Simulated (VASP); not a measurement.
# HfS2 in VASP: single point with PBE+D3(BJ)

Aim: the single point of HfS2 with PBE+D3(BJ).

All numbers are computed with VASP 6.6.1; they aren't measurements. Logs are shortened: lines on timing, memory, paths and dates and some standing lists are left out, and cuts for length are marked.

### 1 The cell of the first run

The cell holds a slab with vacuum, 3 atoms: a = 3.653 Å, b = 3.653 Å, c = 23.995 Å, α = 90.00°, β = 90.00°, γ = 120.00°.

### 2 Single point, PBE+D3(BJ)

The input, INCAR:

```
SYSTEM = HfS2
PREC = Accurate ; ENCUT = 400
EDIFF = 1E-6 ; ISMEAR = 0
SIGMA = 0.05 ; LREAL = .FALSE.
LASPH = .TRUE. ; NELM = 120
ALGO = Normal ; ISIF = 2
LWAVE = .FALSE. ; LCHARG = .FALSE.
LDIPOL = .TRUE. ; IDIPOL = 3
DIPOL = 0.5 0.5 0.535 ; GGA = PE
IVDW = 12 ; NBANDS = 18
GGA_COMPAT = .FALSE. ; NELMDL = -8
```

The input, KPOINTS:

```
Automatic mesh
0
G
  9 9 1
  0 0 0
```

The input, POSCAR:

```
HfS2
1.0
    3.6527207741      0.0000000000      0.0000000000
   -1.8263603871      3.1633489833      0.0000000000
    0.0000000000      0.0000000000     23.9947268877
Hf S
1 2
Direct
    1.0000000000      1.0000000000      0.5350871346
    0.6666666667      0.3333333333      0.5957445131
    0.3333333333      0.6666666667      0.4744297560
```

Potentials or basis: VASP PAW PBE potentials, release 64 (Hf_pv, S).

Run with:

```
$ cat potpaw_PBE.64/Hf_pv/POTCAR potpaw_PBE.64/S/POTCAR > POTCAR
$ mpirun -np 1 vasp_std > vasp.out
```

OUTCAR:

```text
SYSTEM = HfS2
   PREC = Accurate
   ENCUT = 400
   EDIFF = 1E-6
   ISMEAR = 0
   LREAL = .FALSE.
   LASPH = .TRUE.
   NELM = 120
   ISIF = 2
   GGA = PE
   IVDW = 12
   NELMDL = -8
 IVDW          = 12

 ion  position               nearest neighbor table
   1  0.000  0.000  0.535-   2 2.56   2 2.56   2 2.56   3 2.56   3 2.56   3 2.56
   2  0.667  0.333  0.596-   1 2.56   1 2.56   1 2.56
   3  0.333  0.667  0.474-   1 2.56   1 2.56   1 2.56

  LATTYP: Found a hexagonal cell.
 ALAT       =     3.6527207741
 C/A-ratio  =     6.5690011286

  Lattice vectors:

 A1 = (   3.6527207741,   0.0000000000,   0.0000000000)
 A2 = (  -1.8263603871,   3.1633489833,   0.0000000000)
 A3 = (   0.0000000000,   0.0000000000,  23.9947268877)

Analysis of symmetry for initial positions (statically):
=====================================================================
 Subroutine PRICEL returns:
 Original cell was already a primitive cell.

 Routine SETGRP: Setting up the symmetry group for a
 hexagonal supercell.

 Subroutine GETGRP returns: Found 12 space group operations
 (whereof  6 operations were pure point group operations)
 out of a pool of 24 trial point group operations.

The static configuration has the point symmetry C_3v.
 The point group associated with its full space group is D_3d.

Analysis of symmetry for dynamics (positions and initial velocities):
=====================================================================
 Subroutine PRICEL returns:
 Original cell was already a primitive cell.

 Routine SETGRP: Setting up the symmetry group for a
 hexagonal supercell.

 Subroutine GETGRP returns: Found 12 space group operations
 (whereof  6 operations were pure point group operations)
 out of a pool of 24 trial point group operations.

The dynamic configuration has the point symmetry C_3v.
 The point group associated with its full space group is D_3d.

 Subroutine INISYM returns: Found 12 space group operations
 (whereof  6 operations are pure point group operations),
 and found     1 'primitive' translations

----------------------------------------------------------------------------------------

                                     Primitive cell

  volume of cell :     277.2550

  direct lattice vectors                    reciprocal lattice vectors
     3.652720774  0.000000000  0.000000000     0.273768531  0.158060335  0.000000000
    -1.826360387  3.163348983  0.000000000     0.000000000  0.316120670  0.000000000
     0.000000000  0.000000000 23.994726888     0.000000000  0.000000000  0.041675823

  length of vectors
     3.652720774  3.652720774 23.994726888     0.316120670  0.316120670  0.041675823

  position of ions in fractional coordinates (direct lattice)
     0.000000000  0.000000000  0.535087135
     0.666666667  0.333333333  0.595744513
     0.333333333  0.666666667  0.474429756

  ion indices of the primitive-cell ions
   primitive index   ion index
                 1           1
                 2           2
                 3           3

----------------------------------------------------------------------------------------

 KPOINTS: Automatic mesh

Automatic generation of k-mesh.
 Grid dimensions read from file:
 generate k-points for:    9    9    1

 Generating k-lattice:

  Cartesian coordinates                     Fractional coordinates (reciprocal lattice)
     0.030418726  0.017562259  0.000000000     0.111111111 -0.000000000  0.000000000
     0.000000000  0.035124519  0.000000000     0.000000000  0.111111111  0.000000000
     0.000000000  0.000000000  0.041675823     0.000000000  0.000000000  1.000000000

  Length of vectors
     0.035124519  0.035124519  0.041675823

  Shift w.r.t. Gamma in fractional coordinates (k-lattice)
     0.000000000  0.000000000  0.000000000

 Subroutine IBZKPT returns following result:
 ===========================================

 Found     12 irreducible k-points:

 Following reciprocal coordinates:
            Coordinates               Weight
  0.000000  0.000000  0.000000      1.000000
  0.111111  0.000000  0.000000      6.000000
  0.222222  0.000000  0.000000      6.000000
  0.333333  0.000000  0.000000      6.000000
  0.444444  0.000000  0.000000      6.000000
  0.111111  0.111111  0.000000      6.000000
  0.222222  0.111111  0.000000     12.000000
  0.333333  0.111111  0.000000     12.000000
  0.444444  0.111111  0.000000      6.000000
  0.222222  0.222222  0.000000      6.000000
  0.333333  0.222222  0.000000     12.000000
  0.333333  0.333333  0.000000      2.000000
   k-points           NKPTS =     12   k-points in BZ     NKDIM =     12   number of bands    NBANDS=     18
   number of dos      NEDOS =    301   number of ions     NIONS =      3
   total plane-waves  NPLWV =  92160
   dimension x,y,z NGX =    24 NGY =   24 NGZ =  160
   dimension x,y,z NGXF=    48 NGYF=   48 NGZF=  320
   ions per type =               1   2
   NGX,Y,Z   is equivalent  to a cutoff of  10.92, 10.92, 11.09 a.u.
   NGXF,Y,Z  is equivalent  to a cutoff of  21.85, 21.85, 22.17 a.u.
 SYSTEM =  HfS2
   PREC   = accura    normal or accurate (medium, high low for compatibility)
   ISTART =      0    job   : 0-new  1-cont  2-samecut
   ICHARG =      2    charge: 1-file 2-atom 10-const
   ISPIN  =      1    spin polarized calculation?
   LNONCOLLINEAR =      F non collinear calculations
   LSORBIT =      F    spin-orbit coupling
   LASPH  =      T    aspherical Exc in radial PAW
   ENCUT  =  400.0 eV  29.40 Ry    5.42 a.u.   5.96  5.96 39.13*2*pi/ulx,y,z
   NELM   =    120;   NELMIN=  2; NELMDL= -8     # of ELM steps
   EDIFF  = 0.1E-05   stopping-criterion for ELM
   LREAL  =      F    real-space projection
   EDIFFG = 0.1E-04   stopping-criterion for IOM
   NSW    =      0    number of steps for IOM
   IBRION =     -1    ionic relax: 0-MD 1-quasi-New 2-CG
   NFREE  =      0    steps in history (QN), initial steepest desc. (CG)
   ISIF   =      2    stress and relaxation
   ISYM   =      2    0-nonsym 1-usesym 2-fastsym
   POTIM  = 0.5000    time-step for ionic-motion
   TEBEG  =    0.0;   TEEND  =   0.0 temperature during run
   PSTRESS=    0.0 pullay stress
   NELECT =      22.0000    total number of electrons
   NUPDOWN=      -1.0000    fix difference up-down
   EMIN   =  10.00;   EMAX   =-10.00  energy-range for DOS
   EFERMI =   0.00;   METHOD = LEGACY
   ISMEAR =     0;   SIGMA  =   0.05  broadening in eV -4-tet -1-fermi 0-gaus
   EFERMI_NEDOS =   21; number of points for ismear=-14 and -15
   IALGO  =     38    algorithm
   IMIX   =      4    mixing-type and parameters
     AMIX     =   0.40;   BMIX     =  1.00
     AMIX_MAG =   1.60;   BMIX_MAG =  1.00
  volume/ion in A,a.u.               =      92.42       623.67
  Fermi-wavevector in a.u.,A,eV,Ry     =   0.703487  1.329397  6.733436  0.494894
  Thomas-Fermi vector in A             =   1.788471
   LORBIT       =      0    0 simple, 1 ext, 2 COOP (PROOUT), +10 PAW based schemes
   GGA     = PE    functional components
   LHFCALC =     F    Hartree Fock is set to
   AEXX    =    0.0000 exact exchange contribution
   IVDW    =    12    specifies the selected vdW correction
   LEPSILON=     F    determine dielectric tensor
   LRPA    =     F    only Hartree local field effects (RPA)
 non-spin polarized calculation
 Gauss-broadening in eV      SIGMA  =   0.05
  energy-cutoff  :      400.00
  volume of cell :      277.26
 maximum number of plane-waves:      5088
 NGX is ok and might be reduce to    24
   NGX = 11   NGY = 11   NGZ = 79

 dipolmoment           0.000000      0.000000      0.000000 electrons x Angstroem

 number of electron      22.0000001 magnetization

 dipolmoment           0.000000      0.000000     -0.000000 electrons x Angstroem

 Free energy of the ion-electron system (eV)
  ---------------------------------------------------
  ext. energy  EPLUGINS =         0.00000000
  ---------------------------------------------------
  free energy    TOTEN  =       -22.91914230 eV

  energy without entropy =      -22.91914230  energy(sigma->0) =      -22.91914230

 E-fermi :  -3.7641     XC(G=0):  -2.7601

 val. band max:       -4.0952432824   @ k =   0.0000   0.0000   0.0000
 cond. band min:      -2.7800578036   @ k =   0.4444   0.0000   0.0000
 fundamental gap:      1.3151854788
 Fermi energy:        -3.7640775885

 k-point     1 :       0.0000    0.0000    0.0000
  band No.  band energies     occupation
      1     -34.7949      2.00000
      2     -34.6889      2.00000
      3     -34.6889      2.00000
      4     -16.8137      2.00000
      5     -15.4691      2.00000
      6      -8.0766      2.00000
[... 10 lines left out ...]
     17       1.5751      0.00000
     18       1.9227      0.00000

 k-point     2 :       0.1111    0.0000    0.0000
  band No.  band energies     occupation
      1     -34.7909      2.00000
      2     -34.7098      2.00000
      3     -34.6936      2.00000
      4     -16.6779      2.00000
      5     -15.4770      2.00000
      6      -7.9264      2.00000
[... 10 lines left out ...]
     17       1.6302      0.00000
     18       2.2018      0.00000

 k-point     3 :       0.2222    0.0000    0.0000
  band No.  band energies     occupation
      1     -34.7812      2.00000
      2     -34.7620      2.00000
      3     -34.7056      2.00000
      4     -16.3175      2.00000
      5     -15.4927      2.00000
      6      -7.6161      2.00000
[... 10 lines left out ...]
     17       2.4744      0.00000
     18       2.8165      0.00000

 k-point     4 :       0.3333    0.0000    0.0000
  band No.  band energies     occupation
      1     -34.8215      2.00000
      2     -34.7690      2.00000
      3     -34.7191      2.00000
      4     -15.9027      2.00000
      5     -15.4659      2.00000
      6      -8.0170      2.00000
[... 10 lines left out ...]
     17       2.5689      0.00000
     18       3.4290      0.00000

 k-point     5 :       0.4444    0.0000    0.0000
  band No.  band energies     occupation
      1     -34.8594      2.00000
      2     -34.7615      2.00000
      3     -34.7279      2.00000
      4     -15.7323      2.00000
      5     -15.3045      2.00000
      6      -8.6360      2.00000
[... 10 lines left out ...]
     17       2.6015      0.00000
     18       2.8349      0.00000

 k-point     6 :       0.1111    0.1111    0.0000
  band No.  band energies     occupation
      1     -34.7839      2.00000
      2     -34.7447      2.00000
      3     -34.7038      2.00000
      4     -16.4282      2.00000
      5     -15.4900      2.00000
      6      -7.6646      2.00000
[... 10 lines left out ...]
     17       2.2886      0.00000
     18       2.6470      0.00000

 k-point     7 :       0.2222    0.1111    0.0000
  band No.  band energies     occupation
      1     -34.7961      2.00000
      2     -34.7730      2.00000
      3     -34.7209      2.00000
      4     -16.0228      2.00000
      5     -15.4991      2.00000
      6      -7.6088      2.00000
[... 10 lines left out ...]
     17       3.0738      0.00000
     18       3.3436      0.00000

 k-point     8 :       0.3333    0.1111    0.0000
  band No.  band energies     occupation
      1     -34.8404      2.00000
      2     -34.7635      2.00000
      3     -34.7362      2.00000
      4     -15.7133      2.00000
      5     -15.4116      2.00000
      6      -8.2597      2.00000
[... 10 lines left out ...]
     17       2.8143      0.00000
     18       3.3791      0.00000

 k-point     9 :       0.4444    0.1111    0.0000
  band No.  band energies     occupation
      1     -34.8577      2.00000
      2     -34.7596      2.00000
      3     -34.7423      2.00000
      4     -15.6645      2.00000
      5     -15.2858      2.00000
      6      -8.5853      2.00000
[... 10 lines left out ...]
     17       2.8381      0.00000
     18       3.2539      0.00000

 k-point    10 :       0.2222    0.2222    0.0000
  band No.  band energies     occupation
      1     -34.8239      2.00000
      2     -34.7649      2.00000
      3     -34.7478      2.00000
      4     -15.6624      2.00000
      5     -15.4997      2.00000
      6      -7.8465      2.00000
[... 10 lines left out ...]
     17       3.6713      0.00000
     18       3.9445      0.00000

 k-point    11 :       0.3333    0.2222    0.0000
  band No.  band energies     occupation
      1     -34.8370      2.00000
      2     -34.7716      2.00000
      3     -34.7583      2.00000
      4     -15.5290      2.00000
      5     -15.3746      2.00000
      6      -8.1422      2.00000
[... 10 lines left out ...]
     17       3.5580      0.00000
     18       3.9548      0.00000

 k-point    12 :       0.3333    0.3333    0.0000
  band No.  band energies     occupation
      1     -34.8106      2.00000
      2     -34.8106      2.00000
      3     -34.7565      2.00000
      4     -15.4075      2.00000
      5     -15.4075      2.00000
      6      -7.7512      2.00000
[... 10 lines left out ...]
     17       3.7902      0.00000
     18       5.0512      0.00000

------------------------ aborting loop because EDIFF is reached ----------------------------------------

 vacuum level on the upper side and lower side of the slab       (xc-potential included)        -0.049        -0.048

 Edisp (eV)   -0.67130

 E8    (eV) :    -0.3081

  FORCE on cell =-STRESS in cart. coord.  units (eV):
  Direction    XX          YY          ZZ          XY          YZ          ZX
  --------------------------------------------------------------------------------------
  -------------------------------------------------------------------------------------
  Total      -1.20501    -1.20501    -0.74119     0.00000     0.00000     0.00000
  in kB      -6.96339    -6.96339    -4.28312     0.00000     0.00000     0.00000
  external pressure =       -6.07 kB  Pullay stress =        0.00 kB

 VOLUME and BASIS-vectors are now :
 -----------------------------------------------------------------------------
  energy-cutoff  :      400.00
  volume of cell :      277.26
      direct lattice vectors                 reciprocal lattice vectors
     3.652720774  0.000000000  0.000000000     0.273768531  0.158060335  0.000000000
    -1.826360387  3.163348983  0.000000000     0.000000000  0.316120670  0.000000000
     0.000000000  0.000000000 23.994726888     0.000000000  0.000000000  0.041675823

 POSITION                                       TOTAL-FORCE (eV/Angst)
 -----------------------------------------------------------------------------------
      0.00000      0.00000     12.83927         0.000000      0.000000      0.000000
      1.82636      1.05445     14.29473         0.000000      0.000000     -0.245592
     -0.00000      2.10890     11.38381        -0.000000     -0.000000      0.245592
 -----------------------------------------------------------------------------------
    total drift:                               -0.000000     -0.000000     -0.000060

  FREE ENERGIE OF THE ION-ELECTRON SYSTEM (eV)
  ---------------------------------------------------
  free  energy   TOTEN  =       -23.5904390511 eV

  energy  without entropy=      -23.5904390511  energy(sigma->0) =      -23.59043905

 vacuum level on the upper side and lower side of the slab         2.226         2.226
```

It took 43 s on 1 thread of Intel Xeon 6975P-C (Granite Rapids), shared host; peak memory 0.27 GiB.

What came out:

```yaml
Free_energy: -23.5904 eV
Largest_force: 0.246 eV/Å
Band_gap_on_the_k_mesh: 1.32 eV, indirect (least direct gap 2.09 eV)
Dispersion_energy_per_atom: -0.224 eV
```

Forces on the atoms (eV/Å):
```
Hf   0.000  0.000  0.000
S    0.000  0.000 -0.246
S    0.000  0.000  0.246
```

Caveat: spin-orbit coupling is left out, which moves the levels of the heavy elements.
